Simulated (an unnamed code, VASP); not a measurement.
TiSeS: VASP beside the unnamed code

```xyz
3
Lattice="3.4223 0.0000 0.0000 -1.7112 2.9638 0.0000 0.0000 0.0000 30.7863" Properties=species:S:1:pos:R:3 pbc="T T T"
Ti    0.0000    1.9759    9.0873
S     1.7112    0.9879   10.5003
Se    1.7112    0.9879    7.4124
```

Alike in both runs: task single point; functional PBE; k mesh 12 × 12 × 1; no spin polarisation.

|  | VASP | unnamed code |
| --- | --- | --- |
| version | VASP 6.6.1 | unnamed code |
| potentials or method | VASP PAW PBE potentials, release 64 (Ti_sv, S, Se) | plane waves, PAW |
| plane-wave cutoff (eV) | 400 | 420 |
| occupations | gaussian, width 0.01 eV | fixed |
| valence electrons in the cell | 24 | 34 |

The unnamed code gave:

| Item | Value |
| --- | --- |
| gap on the k mesh at the Fermi level (eV) | 0.64 |
| rms of the force components (eV/Å) | 0.122 |

Question: What did VASP give for the same quantities?

Answer: gap on the k mesh at the Fermi level (eV): 0.64; rms of the force components (eV/Å): 0.130.

Atom by atom the forces differ by 0.009 eV/Å (rms over components). VASP's potentials hold 24 valence electrons a cell and the unnamed code's 34, so a difference there can come from the potentials and not from the codes.

How long it took:

- unnamed code: 8.8 s of wall time on 2 threads of an Arm Neoverse V1, started by `dft run input.yaml --threads 2 --pin off --max-ram 2764MiB --backend cpu --events-out ev --progress --plain --runs-dir out`.

Each time is that of a single run on a shared host, so it is rough. A time includes anything else that the run computed. The unnamed code was a development build.
